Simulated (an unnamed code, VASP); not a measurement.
One calculation of Tl2CuO4, two programs

```
Tl Cu O
1.0
    -1.97993    1.97993    5.97319
     1.97993   -1.97993    5.97319
     1.97993    1.97993   -5.97319
Tl Cu O
2 1 4
Direct
  0.34938 0.34938 0.00000
  0.65062 0.65062 0.00000
  0.00000 0.00000 0.00000
  0.00000 0.50000 0.50000
  0.50000 0.00000 0.50000
  0.25000 0.75000 0.50000
  0.75000 0.25000 0.50000
```

Alike in both runs: task single point; functional PBE; k mesh 10 × 10 × 10; occupations fermi-dirac, width 0.05 eV; no spin polarisation.

```csv
,VASP,unnamed code
version,VASP 6.6.1,unnamed code
potentials or method,"VASP PAW PBE potentials, release 64 (Tl_d, Cu, O)",unnamed-code PAW
plane-wave cutoff (eV),520,420
valence electrons in the cell,61,69
```

|  | VASP | unnamed code | unnamed code less VASP |
| --- | --- | --- | --- |
| gap on the k mesh at the Fermi level (eV) | none | none | - |
| pressure (GPa) | -2.4 | -2.6 | -0.22 |
| traceless stress, the component that is largest in VASP (GPa) | 1.20 | 1.47 | +0.273 |
| rms of the force components (eV/Å) | 0.049 | 0.058 | +0.0093 |

Atom by atom the forces differ by 0.009 eV/Å (rms over components). A gap of «none» marks a metal or a gap that the smearing closes. VASP's potentials hold 61 valence electrons a cell and the unnamed code's 69, so a difference there can come from the potentials and not from the codes.

Neither program's run includes spin-orbit coupling.

Run times:

|  | VASP | unnamed code |
| --- | --- | --- |
| wall time | not given | 10 s |
| run on | 1 core | 4 threads |
| processor | Intel Xeon 6975P-C (Granite Rapids) | Arm Neoverse N1 |
| launch command | `mpirun -np 1 vasp_std > vasp.out` | `dft run input.yaml --threads 4 --pin off --max-ram 10240MiB --backend cpu --events-out ev --progress --plain --runs-dir out` |

Each run was timed once on a shared host, so it is rough. A time includes anything else that the run computed. The unnamed code was a development build. These times show the scale of the cost.
